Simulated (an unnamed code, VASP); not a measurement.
## AlAs: VASP beside the unnamed code

Contents of INCAR:

```
SYSTEM = AlAs
  PREC = Accurate
  ENCUT = 500
  EDIFF = 1E-6
  ISMEAR = -1
  SIGMA = 0.05
  LREAL = .False.
  LASPH = .True.
  NELM = 120
  ALGO = Normal
  ISIF = 2
  LWAVE = .False.
  LCHARG = .False.
  GGA = PS
  NBANDS = 11
  GGA_COMPAT = .False.
```

Contents of KPOINTS:

```
Automatic mesh
0
Gamma
  11 11 11
  0 0 0
```

The input POSCAR:

```
AlAs
1.0
   -0.0283040000      2.8162480000      2.8162480000
    2.8162480000     -0.0283040000      2.8162480000
    2.8162480000      2.8162480000     -0.0283040000
Al As
1 1
Direct
    0.0000000000      0.0000000000      0.0000000000
    0.7500000000      0.7500000000      0.7500000000
```

Input for the unnamed code:

```yaml
crystal:
  lattice:
    - [-0.028304, 2.816248, 2.816248]
    - [2.816248, -0.028304, 2.816248]
    - [2.816248, 2.816248, -0.028304]
  atoms:
    - { symbol: Al, position: [0.0, 0.0, 0.0] }
    - { symbol: As, position: [0.75, 0.75, 0.75] }
kpoints:
  mp_grid: { grid: [11, 11, 11] }
  band_path:
    path:
      - [0.0, 0.0, 0.0]
      - [0.5, 0.5, 0.5]
      - [0.2525443832, 0.5, 0.7474556168]
      - [-0.2525443832, 0.2525443832, 0.5]
      - [0.0, 0.0, 0.5]
      - [0.0, 0.0, 0.0]
      - [-0.3762721916, 0.0, 0.3762721916]
      - [0.0, 0.3762721916, 0.6237278084]
      - [0.0, 0.5, 0.5]
    npoints: 5
scf:
  occupations: { method: fermi_dirac, width: 0.05 }
hamiltonian:
  xc: pbesol
  pseudopotentials: { kind: all_electron, lapw: { basis_error: 0.001 } }
output:
  forces: true
  stress: true
  eigenvalues: true
```

Change from the starting cell: equal xy, yz and zx shear strains of -1 %.

Alike in both runs: task single point; functional PBEsol; k mesh 11 × 11 × 11; occupations fermi-dirac, width 0.05 eV; no spin polarisation.

|  | VASP | unnamed code |
| --- | --- | --- |
| version | VASP 6.6.1 | unnamed code |
| potentials or method | VASP PAW PBE potentials, release 64 (Al, As), cutoff 500 eV | all-electron LAPW, scalar-relativistic |

VASP gave:

```
pressure (GPa)                                                : 0.9
traceless stress, the component that is largest in VASP (GPa) : 0.79
rms of the force components (eV/Å)                            : 0.087
```

Task: Estimate the unnamed code's values.

Result: Pressure (GPa): 0.6; traceless stress, the component that is largest in VASP (GPa): 0.78; rms of the force components (eV/Å): 0.085.

VASP's potentials were made for PBE, not for PBEsol. Atom by atom the forces differ by 0.002 eV/Å (rms over components). The unnamed code ran all-electron here, and VASP with PAW potentials.

Time and hardware:

|  | VASP | unnamed code |
| --- | --- | --- |
| wall time | not given | 37 s |
| run on | 1 core | 1 thread |
| processor | Intel Xeon 8259CL | Intel Xeon Platinum 8488C (Sapphire Rapids) |
| launch command | `mpirun -np 1 vasp_std > vasp.out` | `dft run input.yaml --threads 1 --pin off --max-ram 3072MiB --backend cpu --events-out ev --progress --plain --runs-dir out` |

Each run was timed once on a host shared with other jobs, which can slow it. A run may also have computed things that aren't shown. The unnamed code was a development build. These times show the scale of the cost.
